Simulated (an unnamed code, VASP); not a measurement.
# Re: VASP beside the unnamed code

```
CELL_PARAMETERS angstrom
-1.84089 1.51227 1.34964
1.51227 -1.84089 1.34964
3.40504 3.40504 -1.95150
ATOMIC_POSITIONS crystal
Re 0.95827 0.04173 0.00000
Re 0.79173 0.20827 0.50000
```

Alike in both runs: task single point; functional LDA; k mesh 17 × 17 × 8; occupations fermi-dirac, width 0.1 eV; no spin polarisation.

```csv
,VASP,unnamed code
version,VASP 6.6.1,unnamed code
potentials or method,"VASP PAW LDA potentials, release 64 (Re_sv_GW)","plane waves (420 eV) with PAW, scalar-relativistic"
plane-wave cutoff (eV),560,420
valence electrons in the cell,30,30
```

|  | VASP | unnamed code | unnamed code less VASP |
| --- | --- | --- | --- |
| pressure (GPa) | 0.0 | 0.1 | +0.04 |
| traceless stress, the component that is largest in VASP (GPa) | -0.16 | -0.11 | +0.048 |

The unnamed code warns that its potentials were made for another functional, while VASP's fit it. LDA's correlation is that of Perdew and Zunger in VASP and of Perdew and Wang (1992) in the unnamed code.

Spin-orbit coupling is off throughout.

Time and hardware:

|  | VASP | unnamed code |
| --- | --- | --- |
| wall time | not given | 3.3 s |
| run on | 1 core | 2 threads |
| processor | AMD EPYC 7R43 (Zen 3) | AMD EPYC 9R45 (Zen 5) |
| launch command | `mpirun -np 1 vasp_std > vasp.out` | not recorded |

Each time is that of a single run on a host shared with other jobs, which can slow it. A time includes anything else that the run computed. The unnamed code was a development build.
